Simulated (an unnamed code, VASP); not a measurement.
## PbS in VASP and in the unnamed code

INCAR

```
SYSTEM = PbS
ALGO = Normal
EDIFF = 1E-6
ENCUT = 520
GGA = PS
ISIF = 2
ISMEAR = 0
LASPH = .TRUE.
LCHARG = .FALSE.
LREAL = .FALSE.
LWAVE = .FALSE.
NBANDS = 17
NELM = 80
PREC = Accurate
SIGMA = 0.02
```

The input KPOINTS:

```
k-points
0
G
  9 9 9
  0 0 0
```

Contents of POSCAR:

```
PbS
1.0
    2.1343179896      1.2204294497      3.4583958898
   -2.1399769203      1.2231759099      3.4608888306
   -0.0004509610     -2.4738441461      3.4703273334
Pb S
1 1
Direct
    0.9662924361      0.9818983421      0.9794940550
    0.4893088939      0.4737029879      0.4761072750
```

Input for the unnamed code:

```yaml
crystal:
  lattice:
    - [2.1343179896, 1.2204294497, 3.4583958898]
    - [-2.1399769203, 1.2231759099, 3.4608888306]
    - [-0.000450961, -2.4738441461, 3.4703273334]
  atoms:
    - { symbol: Pb, position: [0.9662924361, 0.9818983421, 0.979494055] }
    - { symbol: S, position: [0.4893088939, 0.4737029879, 0.476107275] }
basis:
  ecutwfc: 420
kpoints:
  mp_grid: { grid: [9, 9, 9] }
hamiltonian:
  xc: pbesol
scf:
  occupations: { method: gaussian, width: 0.02 }
output:
  forces: true
  stress: true
  eigenvalues: true
```

Change from the starting cell: all atoms moved at random, cell strained at random.

Alike in both runs: task single point; functional PBEsol; k mesh 9 × 9 × 9; occupations gaussian, width 0.02 eV; no spin polarisation.

```csv
,VASP,unnamed code
version,VASP 6.6.1,unnamed code
potentials or method,"VASP PAW PBE potentials, release 64 (Pb_d, S)","scalar-relativistic, plane waves, PAW"
plane-wave cutoff (eV),520,420
valence electrons in the cell,20,20
```

```csv
,VASP,unnamed code,unnamed code less VASP
gap on the k mesh at the Fermi level (eV),0.75,0.75,-0.003
least direct gap on the mesh (eV),0.80,0.79,-0.003
pressure (GPa),-3.2,-3.2,+0.05
"traceless stress, the component that is largest in VASP (GPa)",0.26,0.26,-0.001
rms of the force components (eV/Å),0.003,0.003,0.0000
```

VASP's potentials were made for PBE, not for PBEsol. Atom by atom the forces differ by 0.001 eV/Å (rms over components).

Neither program's run includes spin-orbit coupling.

Time and hardware:

|  | VASP | unnamed code |
| --- | --- | --- |
| wall time | not given | 52 s |
| run on | 1 core | 1 thread |
| processor | Intel Xeon 8259CL | not recorded |
| launch command | `mpirun -np 1 vasp_std > vasp.out` | `dft run input.yaml --threads 1 --pin off --max-ram 1331MiB --backend cpu --events-out ev --progress --plain --runs-dir out` |

Each time is that of a single run on a host shared with other jobs, which can slow it. A run may also have computed things that aren't shown. The unnamed code was a development build.
